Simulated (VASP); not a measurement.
NbH:

```xyz
4
Lattice="1.8454 -2.3932 0.0000 1.8454 2.3932 0.0000 0.0000 0.0000 4.8042" Properties=species:S:1:pos:R:3 pbc="T T T"
Nb    1.8454   -1.1966    1.2916
Nb    1.8454    1.1966    3.5127
H     0.9227    0.0000    0.0000
H     2.7680    0.0000    0.0000
```

| Quantity | Value |
| --- | --- |
| Program | VASP 6.6.1 |
| Task | relaxation of volume and atoms at fixed shape |
| Functional | PBEsol |
| Potentials or basis | VASP PAW PBE potentials, release 64 (Nb_sv, H) |
| Cutoff | 500 eV |
| k mesh | 7 × 7 × 4 |
| Occupations | fermi-dirac, width 0.02 eV |
| Spin | no spin polarisation |

At the start: pressure -7.2 GPa; volume 10.61 Å³/atom.

**Question.** Where does the relaxation end?

**Answer.** Over 3 steps the energy falls by 9.5 meV/atom and the volume is 10.20 Å³/atom (-3.8 %); space group Cmme (No. 67, to 0.1 Å) before and after.

The path:
```
step  energy change (eV)  largest force (eV/Å)  pressure (GPa)  volume (Å³)
   1              0.0000                0.0580           -7.21        42.43
   2             -0.0136                0.0887            6.49        39.57
   3             -0.0380                0.0186           -0.03        40.81
```

Final structure:
```yaml
crystal:
  lattice:
    - [1.82150, -2.36225, 0.00000]
    - [1.82150, 2.36225, 0.00000]
    - [0.00000, 0.00000, 4.74209]
  atoms:
    - { symbol: Nb, position: [0.75000, 0.25000, 0.26852] }
    - { symbol: Nb, position: [0.25000, 0.75000, 0.73148] }
    - { symbol: H, position: [0.25000, 0.25000, 0.00000] }
    - { symbol: H, position: [0.75000, 0.75000, 0.00000] }
```

Caveat: the PAW data sets were made with another functional, which shifts forces and pressure a little.

Time and hardware: the PBEsol cell relaxation behind this (4 atoms in its input) took 81 s (wall time) on one MPI rank of Intel Xeon 8481C. The command was `mpirun -np 1 vasp_std > vasp.out`. The host was shared with other jobs, which can slow a run.
